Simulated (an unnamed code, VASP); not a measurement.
# One calculation of SiC, two programs

```
Si C
1.0
     0.00000    2.17805    2.26757
     2.17805    0.00000    2.26757
     2.17805    2.17805    0.00000
Si C
1 1
Direct
  0.00000 0.00000 0.00000
  0.25000 0.25000 0.25000
```

Change from the starting cell: uniaxial_z strain +4.1%.

Alike in both runs: task single point; functional HSE06; k mesh 8 × 8 × 8; no spin polarisation.

```csv
,VASP,unnamed code
version,VASP 6.6.1,unnamed code
potentials or method,"VASP PAW PBE potentials, release 64 (Si, C)","plane waves, PAW"
plane-wave cutoff (eV),520,420
occupations,"gaussian, width 0.01 eV",fixed
valence electrons in the cell,8,8
```

```tsv
	VASP	unnamed code	unnamed code less VASP
gap on the k mesh at the Fermi level (eV)	2.04	2.03	-0.004
pressure (GPa)	-10.1	-9.7	+0.34
traceless stress, the component that is largest in VASP (GPa)	-7.97	-7.93	+0.042
```

The unnamed code's warnings: stress exchange threshold loose, stress scf threshold loose.

Cost of the runs:

|  | VASP | unnamed code |
| --- | --- | --- |
| wall time | not given | 17 s |
| run on | 1 core | 4 threads |
| processor | virtual AMD Turin | Intel Xeon 6975P-C (Granite Rapids) |
| launch command | `mpirun -np 1 vasp_std > vasp.out` | `dft run input.yaml --threads 4 --pin off --max-ram 3686MiB --backend cpu --events-out ev --progress --plain --runs-dir out` |

Each run was timed once on a shared host, so it is rough. A time includes anything else that the run computed. The unnamed code was a development build.
